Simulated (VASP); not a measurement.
# Fe (Im-3m) in VASP: further runs

Runs on Fe. Level: LDA. Tasks: single point.

Everything below comes from runs of VASP 6.6.1. Logs are shortened: lines on timing, memory, paths and dates and some standing lists are left out, and cuts for length are marked.

## Step 1: The cell of the first run

It takes space group Im-3m (No. 229, cubic). Conventional cell: a = 2.754 Å, b = 2.754 Å, c = 2.754 Å, α = 90.00°, β = 90.00°, γ = 90.00°. Fe (site symmetry m-3m) has 14 Fe at 2.39 to 2.75 Å within 3.2 Å.

## Step 2: Single point, LDA, collinear spin, ferromagnetic start (10.45 Å³/atom)

Input file INCAR:

```
SYSTEM = Fe
  ALGO = Normal
  EDIFF = 1E-6
  ENCUT = 690
  GGA_COMPAT = .False.
  ISIF = 2
  ISMEAR = 0
  ISPIN = 2
  LASPH = .True.
  LCHARG = .True.
  LELF = .True.
  LMAXMIX = 4
  LORBIT = 11
  LREAL = .False.
  LVHAR = .True.
  LWAVE = .False.
  MAGMOM = 2.33
  NBANDS = 18
  NELM = 200
  PREC = Accurate
  SIGMA = 0.05
```

Input file KPOINTS:

```
k-points
0
Gamma
  22 22 22
  0 0 0
```

Input file POSCAR:

```
Fe
1.0
   -1.3771794635      1.3771794635      1.3771794635
    1.3771794635     -1.3771794635      1.3771794635
    1.3771794635      1.3771794635     -1.3771794635
Fe
1
Direct
    0.0000000000      0.0000000000      0.0000000000
```

Potentials or basis: VASP PAW LDA potentials, release 64 (Fe_sv).

Launch:

```console
cat potpaw_LDA.64/Fe_sv/POTCAR > POTCAR
mpirun -np 1 vasp_std > vasp.out
```

OUTCAR:

```text
SYSTEM = Fe
   EDIFF = 1E-6
   ENCUT = 690
   ISIF = 2
   ISMEAR = 0
   ISPIN = 2
   LASPH = .True.
   LORBIT = 11
   LREAL = .False.
   NELM = 200
   PREC = Accurate

 ion  position               nearest neighbor table
   1  0.000  0.000  0.000-

  LATTYP: Found a body centered cubic cell.
 ALAT       =     2.7543589270

  Lattice vectors:

 A1 = (  -1.3771794635,   1.3771794635,   1.3771794635)
 A2 = (   1.3771794635,  -1.3771794635,   1.3771794635)
 A3 = (   1.3771794635,   1.3771794635,  -1.3771794635)

Analysis of symmetry for initial positions (statically):
=====================================================================
 Subroutine PRICEL returns:
 Original cell was already a primitive cell.

 Routine SETGRP: Setting up the symmetry group for a
 body centered cubic supercell.

 Subroutine GETGRP returns: Found 48 space group operations
 (whereof 48 operations were pure point group operations)
 out of a pool of 48 trial point group operations.

The static configuration has the point symmetry O_h .

Analysis of symmetry for dynamics (positions and initial velocities):
=====================================================================
 Subroutine PRICEL returns:
 Original cell was already a primitive cell.

 Routine SETGRP: Setting up the symmetry group for a
 body centered cubic supercell.

 Subroutine GETGRP returns: Found 48 space group operations
 (whereof 48 operations were pure point group operations)
 out of a pool of 48 trial point group operations.

The dynamic configuration has the point symmetry O_h .

Analysis of structural, dynamic, and magnetic symmetry:
=====================================================================
 Subroutine PRICEL returns:
 Original cell was already a primitive cell.

 Routine SETGRP: Setting up the symmetry group for a
 body centered cubic supercell.

 Subroutine GETGRP returns: Found 48 space group operations
 (whereof 48 operations were pure point group operations)
 out of a pool of 48 trial point group operations.

The overall configuration has the point symmetry O_h .

 Subroutine INISYM returns: Found 48 space group operations
 (whereof 48 operations are pure point group operations),
 and found     1 'primitive' translations

----------------------------------------------------------------------------------------

                                     Primitive cell

  volume of cell :      10.4480

  direct lattice vectors                    reciprocal lattice vectors
    -1.377179464  1.377179464  1.377179464     0.000000000  0.363060889  0.363060889
     1.377179464 -1.377179464  1.377179464     0.363060889  0.000000000  0.363060889
     1.377179464  1.377179464 -1.377179464     0.363060889  0.363060889  0.000000000

  length of vectors
     2.385344802  2.385344802  2.385344802     0.513445633  0.513445633  0.513445633

  position of ions in fractional coordinates (direct lattice)
     0.000000000  0.000000000  0.000000000

  ion indices of the primitive-cell ions
   primitive index   ion index
                 1           1

----------------------------------------------------------------------------------------

 KPOINTS: k-points

Automatic generation of k-mesh.
 Grid dimensions read from file:
 generate k-points for:   22   22   22

 Generating k-lattice:

  Cartesian coordinates                     Fractional coordinates (reciprocal lattice)
     0.000000000  0.016502768  0.016502768     0.045454545  0.000000000  0.000000000
     0.016502768  0.000000000  0.016502768     0.000000000  0.045454545  0.000000000
     0.016502768  0.016502768  0.000000000     0.000000000  0.000000000  0.045454545

  Length of vectors
     0.023338438  0.023338438  0.023338438

  Shift w.r.t. Gamma in fractional coordinates (k-lattice)
     0.000000000  0.000000000  0.000000000

 Subroutine IBZKPT returns following result:
 ===========================================

 Found    328 irreducible k-points:

 Following reciprocal coordinates:
            Coordinates               Weight
  0.000000  0.000000  0.000000      1.000000
  0.045455  0.000000  0.000000     12.000000
  0.090909  0.000000  0.000000     12.000000
  0.136364  0.000000  0.000000     12.000000
  0.181818  0.000000  0.000000     12.000000
  0.227273  0.000000  0.000000     12.000000
[... 16 lines left out ...]
  0.090909  0.090909  0.000000     24.000000
  0.136364  0.090909  0.000000     48.000000
 [... further k-points ...]
   k-points           NKPTS =    328   k-points in BZ     NKDIM =    328   number of bands    NBANDS=     18
   number of dos      NEDOS =    301   number of ions     NIONS =      1
   total plane-waves  NPLWV =   8000
   dimension x,y,z NGX =    20 NGY =   20 NGZ =   20
   dimension x,y,z NGXF=    40 NGYF=   40 NGZF=   40
   ions per type =               1
   NGX,Y,Z   is equivalent  to a cutoff of  13.94, 13.94, 13.94 a.u.
   NGXF,Y,Z  is equivalent  to a cutoff of  27.88, 27.88, 27.88 a.u.
 SYSTEM =  Fe
   PREC   = accura    normal or accurate (medium, high low for compatibility)
   ISTART =      0    job   : 0-new  1-cont  2-samecut
   ICHARG =      2    charge: 1-file 2-atom 10-const
   ISPIN  =      2    spin polarized calculation?
   LNONCOLLINEAR =      F non collinear calculations
   LSORBIT =      F    spin-orbit coupling
   LASPH  =      T    aspherical Exc in radial PAW
   ENCUT  =  690.0 eV  50.71 Ry    7.12 a.u.   5.11  5.11  5.11*2*pi/ulx,y,z
   NELM   =    200;   NELMIN=  2; NELMDL= -5     # of ELM steps
   EDIFF  = 0.1E-05   stopping-criterion for ELM
   LREAL  =      F    real-space projection
   EDIFFG = 0.1E-04   stopping-criterion for IOM
   NSW    =      0    number of steps for IOM
   IBRION =     -1    ionic relax: 0-MD 1-quasi-New 2-CG
   NFREE  =      0    steps in history (QN), initial steepest desc. (CG)
   ISIF   =      2    stress and relaxation
   ISYM   =      2    0-nonsym 1-usesym 2-fastsym
   POTIM  = 0.5000    time-step for ionic-motion
   TEBEG  =    0.0;   TEEND  =   0.0 temperature during run
   PSTRESS=    0.0 pullay stress
   NELECT =      16.0000    total number of electrons
   NUPDOWN=      -1.0000    fix difference up-down
   EMIN   =  10.00;   EMAX   =-10.00  energy-range for DOS
   EFERMI =   0.00;   METHOD = LEGACY
   ISMEAR =     0;   SIGMA  =   0.05  broadening in eV -4-tet -1-fermi 0-gaus
   EFERMI_NEDOS =   21; number of points for ismear=-14 and -15
   IALGO  =     38    algorithm
   IMIX   =      4    mixing-type and parameters
     AMIX     =   0.40;   BMIX     =  1.00
     AMIX_MAG =   1.60;   BMIX_MAG =  1.00
  volume/ion in A,a.u.               =      10.45        70.51
  Fermi-wavevector in a.u.,A,eV,Ry     =   1.886996  3.565905 48.446993  3.560754
  Thomas-Fermi vector in A             =   2.929135
   LORBIT       =     11    0 simple, 1 ext, 2 COOP (PROOUT), +10 PAW based schemes
   GGA     = CA    functional components
   LHFCALC =     F    Hartree Fock is set to
   AEXX    =    0.0000 exact exchange contribution
   IVDW    =     0    specifies the selected vdW correction
   LEPSILON=     F    determine dielectric tensor
   LRPA    =     F    only Hartree local field effects (RPA)
 spin polarized calculation
 Gauss-broadening in eV      SIGMA  =   0.05
  energy-cutoff  :      690.00
  volume of cell :       10.45
 maximum number of plane-waves:       444
   NGX = 11   NGY = 11   NGZ = 11

 number of electron      16.0000022 magnetization       1.9415242

 Free energy of the ion-electron system (eV)
  ---------------------------------------------------
  ext. energy  EPLUGINS =         0.00000000
  ---------------------------------------------------
  free energy    TOTEN  =        -9.30826060 eV

  energy without entropy =       -9.30687478  energy(sigma->0) =       -9.30756769

 E-fermi :  13.2173     XC(G=0): -14.6531

 val. band max:       13.2157558046   @ k =  -0.3636   0.4545   0.0909
 cond. band min:      13.2186807172   @ k =  -0.3182   0.3182   0.1818
 fundamental gap:      0.0029249126
 Fermi energy:        13.2173417030

 spin component 1

 k-point     1 :       0.0000    0.0000    0.0000
  band No.  band energies     occupation
      1     -73.9344      1.00000
      2     -40.1600      1.00000
      3     -40.1600      1.00000
      4     -40.1600      1.00000
      5       4.1102      1.00000
      6      10.7330      1.00000
[... 10 lines left out ...]
     17      46.9692      0.00000
     18      46.9692      0.00000

 k-point     2 :       0.0455    0.0000    0.0000
  band No.  band energies     occupation
      1     -73.9320      1.00000
      2     -40.1718      1.00000
      3     -40.1638      1.00000
      4     -40.1600      1.00000
      5       4.2017      1.00000
      6      10.7051      1.00000
[... 10 lines left out ...]
     17      45.8998      0.00000
     18      47.1633      0.00000
[... 442 lines left out ...]
 k-point    24 :       0.1364    0.0909    0.0000
  band No.  band energies     occupation
      1     -73.8939      1.00000
      2     -40.3546      1.00000
      3     -40.2120      1.00000
      4     -40.1744      1.00000
      5       5.7268      1.00000
      6      10.3468      1.00000
[... 10 lines left out ...]
     17      48.7413      0.00000
     18      48.8292      0.00000

 [... further k-points ...]

 spin component 2

 k-point     1 :       0.0000    0.0000    0.0000
  band No.  band energies     occupation
      1     -71.7943      1.00000
      2     -38.0682      1.00000
      3     -38.0682      1.00000
      4     -38.0682      1.00000
      5       4.4688      1.00000
      6      12.3120      1.00000
[... 10 lines left out ...]
     17      47.7703      0.00000
     18      47.7703      0.00000

 k-point     2 :       0.0455    0.0000    0.0000
  band No.  band energies     occupation
      1     -71.7917      1.00000
      2     -38.0810      1.00000
      3     -38.0723      1.00000
      4     -38.0682      1.00000
      5       4.5609      1.00000
      6      12.2803      1.00000
[... 10 lines left out ...]
     17      46.6876      0.00000
     18      47.9468      0.00000
[... 442 lines left out ...]
 k-point    24 :       0.1364    0.0909    0.0000
  band No.  band energies     occupation
      1     -71.7510      1.00000
      2     -38.2792      1.00000
      3     -38.1242      1.00000
      4     -38.0840      1.00000
      5       6.1107      1.00000
      6      11.8668      1.00000
[... 10 lines left out ...]
     17      49.2148      0.00000
     18      49.4508      0.00000

 [... further k-points ...]

------------------------ aborting loop because EDIFF is reached ----------------------------------------

  FORCE on cell =-STRESS in cart. coord.  units (eV):
  Direction    XX          YY          ZZ          XY          YZ          ZX
  --------------------------------------------------------------------------------------
  -------------------------------------------------------------------------------------
  Total       -0.2296657     -0.2296657     -0.2296657      0.0000000      0.0000000     -0.0000000
  in kB      -35.2188491    -35.2188491    -35.2188491      0.0000000      0.0000000     -0.0000000
  external PRESSURE =     -35.2188491 kB  Pullay stress =       0.0000000 kB

 VOLUME and BASIS-vectors are now :
 -----------------------------------------------------------------------------
  energy-cutoff  :      690.00
  volume of cell :       10.45
      direct lattice vectors                 reciprocal lattice vectors
    -1.377179464  1.377179464  1.377179464     0.000000000  0.363060889  0.363060889
     1.377179464 -1.377179464  1.377179464     0.363060889  0.000000000  0.363060889
     1.377179464  1.377179464 -1.377179464     0.363060889  0.363060889  0.000000000

 POSITION                                       TOTAL-FORCE (eV/Angst)
 -----------------------------------------------------------------------------------
      0.00000      0.00000      0.00000         0.000000      0.000000      0.000000
 -----------------------------------------------------------------------------------
    total drift:                                0.000000     -0.000000      0.000000

  FREE ENERGIE OF THE ION-ELECTRON SYSTEM (eV)
  ---------------------------------------------------
  free  energy   TOTEN  =        -9.3082606012 eV

  energy  without entropy=       -9.3068747845  energy(sigma->0) =       -9.30756769

 total charge

# of ion       s       p       d       tot
------------------------------------------
    1        2.202   6.049   5.555  13.806

 magnetization (x)

# of ion       s       p       d       tot
------------------------------------------
    1       -0.001  -0.005   1.915   1.909
```

It took 64 s on 1 thread of Intel Xeon 6975P-C (Granite Rapids), shared host; peak memory 0.22 GiB.

Results:

```yaml
Free_energy: -9.3083 eV
Pressure: -3.5 GPa
Net_moment: 1.94 μB per cell
Site_moments: Fe +1.91 μB
Valence_electrons_inside_the_program's_atomic_spheres: Fe 13.81
```

Caveat: the cell stands under tension.

## Step 3: Single point, LDA, collinear spin, ferromagnetic start (10.40 Å³/atom)

This run uses another cell than the first one, of 10.40 Å³/atom.

Input file INCAR:

```
PREC = Accurate
ENCUT = 690
EDIFF = 1E-6
ISMEAR = 0
SIGMA = 0.05
LREAL = False
LASPH = True
NELM = 200
ALGO = Normal
ISIF = 2
LWAVE = False
LCHARG = True
ISPIN = 2
MAGMOM = 2.2
LORBIT = 11
LMAXMIX = 4
GGA = CA
LELF = True
LVHAR = True
NBANDS = 18
GGA_COMPAT = False
```

Input file KPOINTS:

```
Automatic mesh
0
Gamma
  22 22 22
```

Input file POSCAR:

```
Fe
1.0
   -1.3748523950      1.3748523950      1.3748523950
    1.3748523950     -1.3748523950      1.3748523950
    1.3748523950      1.3748523950     -1.3748523950
Fe
1
Direct
    0.0000000000      0.0000000000      0.0000000000
```

Potentials or basis: VASP PAW LDA potentials, release 64 (Fe_sv).

Launch:

```console
cat potpaw_LDA.64/Fe_sv/POTCAR > POTCAR
mpirun -np 1 vasp_std > vasp.out
```

OUTCAR:

```text
PREC = Accurate
   ENCUT = 690
   EDIFF = 1E-6
   ISMEAR = 0
   LREAL = False
   LASPH = True
   NELM = 200
   ISIF = 2
   ISPIN = 2
   LORBIT = 11
   GGA = CA

 ion  position               nearest neighbor table
   1  0.000  0.000  0.000-

  LATTYP: Found a body centered cubic cell.
 ALAT       =     2.7497047900

  Lattice vectors:

 A1 = (  -1.3748523950,   1.3748523950,   1.3748523950)
 A2 = (   1.3748523950,  -1.3748523950,   1.3748523950)
[... 1215 lines left out ...]
  --------------------------------------------------------------------------------------
  -------------------------------------------------------------------------------------
  Total       -0.1466421     -0.1466421     -0.1466421     -0.0000000     -0.0000000      0.0000000
  in kB      -22.6017008    -22.6017008    -22.6017008     -0.0000000     -0.0000000      0.0000000
  external PRESSURE =     -22.6017008 kB  Pullay stress =       0.0000000 kB

 VOLUME and BASIS-vectors are now :
 -----------------------------------------------------------------------------
  energy-cutoff  :      690.00
  volume of cell :       10.40
      direct lattice vectors                 reciprocal lattice vectors
    -1.374852395  1.374852395  1.374852395     0.000000000  0.363675404  0.363675404
     1.374852395 -1.374852395  1.374852395     0.363675404  0.000000000  0.363675404
     1.374852395  1.374852395 -1.374852395     0.363675404  0.363675404  0.000000000

 POSITION                                       TOTAL-FORCE (eV/Angst)
 -----------------------------------------------------------------------------------
      0.00000      0.00000      0.00000         0.000000      0.000000      0.000000
 -----------------------------------------------------------------------------------
    total drift:                               -0.000000     -0.000000     -0.000000

  FREE ENERGIE OF THE ION-ELECTRON SYSTEM (eV)
  ---------------------------------------------------
  free  energy   TOTEN  =        -9.3088918601 eV

  energy  without entropy=       -9.3075502922  energy(sigma->0) =       -9.30822108

 total charge

# of ion       s       p       d       tot
------------------------------------------
    1        2.203   6.050   5.557  13.810

 magnetization (x)

# of ion       s       p       d       tot
------------------------------------------
    1       -0.001  -0.005   1.907   1.902
```

OSZICAR:

```text
N       E                     dE             d eps       ncg     rms          rms(c)
DAV:   1     0.214528909890E+03    0.21453E+03   -0.10148E+04 24704   0.161E+03
DAV:   2    -0.145300415108E+01   -0.21598E+03   -0.20010E+03 23824   0.452E+02
DAV:   3    -0.104556580314E+02   -0.90027E+01   -0.88443E+01 27508   0.111E+02
DAV:   4    -0.105836725981E+02   -0.12801E+00   -0.12798E+00 27408   0.133E+01
DAV:   5    -0.105867538312E+02   -0.30812E-02   -0.30811E-02 27982   0.215E+00    0.136E+01
DAV:   6    -0.946463511576E+01    0.11221E+01   -0.26713E+00 25396   0.512E+01    0.972E+00
DAV:   7    -0.932432885019E+01    0.14031E+00   -0.40205E-01 25952   0.180E+01    0.460E+00
DAV:   8    -0.931588826622E+01    0.84406E-02   -0.76970E-03 26828   0.126E+00    0.131E+00
DAV:   9    -0.930899825996E+01    0.68900E-02   -0.34432E-03 34592   0.112E+00    0.285E-01
DAV:  10    -0.930887841964E+01    0.11984E-03   -0.53266E-04 26680   0.503E-01    0.553E-02
DAV:  11    -0.930888871298E+01   -0.10293E-04   -0.12396E-05 31872   0.762E-02    0.286E-02
DAV:  12    -0.930889119917E+01   -0.24862E-05   -0.21416E-06 24570   0.300E-02    0.119E-02
DAV:  13    -0.930889186007E+01   -0.66089E-06   -0.22625E-07 15452   0.755E-03
   1 F= -.93088919E+01 E0= -.93082211E+01  d E =-.134157E-02  mag=     1.9343
```

Wall time 98 s (1 thread of AMD EPYC 7R13 (Zen 3), shared host); peak memory 0.19 GiB.

What came out:

| Quantity | Value |
| --- | --- |
| Free energy | -9.3089 eV |
| Pressure | -2.3 GPa |
| Net moment | 1.93 μB per cell |
| Site moments | Fe +1.90 μB |
| Valence electrons inside the program's atomic spheres | Fe 13.81 |

(Continued in part 2 of 2.)
